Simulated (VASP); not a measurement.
Wanted: the native input for a VASP 6.6.1 run.

| Item | Value |
| --- | --- |
| Task | relaxation of cell and atoms |
| Functional | PBEsol |
| Potentials or basis | VASP PAW PBE potentials, release 64 (Co) |
| Cutoff | 600 eV |
| k mesh | 9 × 9 × 13 |
| Occupations | fermi-dirac, width 0.1 eV |
| Spin | no spin polarisation |
| Dipole correction | no |
| Further INCAR settings | ALGO = Normal; EDIFF = 1e-06; IBRION = 2; EDIFFG = -0.01; NSW = 80; ISIF = 3 |

The structure of Co lies in POSCAR:

```
Co
1.0
    3.9701439143      0.0000000000      0.0000000000
   -1.9850719572      3.4382454865      0.0000000000
    0.0000000000      0.0000000000      2.4336982195
Co
3
Direct
    0.0000000000      0.0000000000      0.0000000000
    0.3333333333      0.6666666667      0.5000000000
    0.6666666667      0.3333333333      0.5000000000
```

This isn't the form of Co at room conditions, which is hcp.

One way to write it, as run:

INCAR

```
SYSTEM = Co
PREC     = Accurate       ! precision mode
ENCUT    = 600            ! plane-wave cutoff, eV
EDIFF    = 1E-6           ! SCF threshold, eV
ISMEAR   = -1             ! smearing method
SIGMA    = 0.1            ! smearing width, eV
LREAL    = .False.        ! projectors in reciprocal space
LASPH    = .True.         ! aspherical terms in the spheres
NELM     = 80             ! most SCF steps
ALGO     = Normal         ! electronic algorithm
ISIF     = 3              ! what is computed and relaxed
LWAVE    = .False.        ! write WAVECAR
LCHARG   = .False.        ! write CHGCAR
GGA      = PS             ! functional
IBRION   = 2              ! ionic algorithm
NSW      = 80             ! ionic steps
EDIFFG   = -0.01          ! ionic threshold
```

KPOINTS

```
Automatic mesh
0
Gamma
  9 9 13
  0 0 0
```

Potentials or basis: VASP PAW PBE potentials, release 64 (Co).

Run with:

```console
$ cat potpaw_PBE.64/Co/POTCAR > POTCAR
$ mpirun -np 1 vasp_std > vasp.out
```

Results of the run:

* Relaxed volume: 10.09 Å³/atom
* Relaxed cell: a = 3.850 Å, b = 3.850 Å, c = 2.357 Å, α = 90.00°, β = 90.00°, γ = 120.00°
* Space group after relaxing (to 0.1 Å): P6/mmm (No. 191)
* Energy gained by relaxing: 67.9 meV/atom
* Ionic steps: 13
* Pressure after relaxing: -0.1 GPa
* Band gap on the k mesh: zero (an odd number of electrons rules out a gap without spin polarisation)

Caveat: the highest band is partly filled, so the run has too few bands; the PAW data sets were made with another functional, which shifts forces and pressure a little; the run has no spin polarisation.

Run time: 3.3 min on 1 thread of Intel(R) Xeon(R) 6975P-C (Granite Rapids) (shared host), peak memory 0.2 GiB.
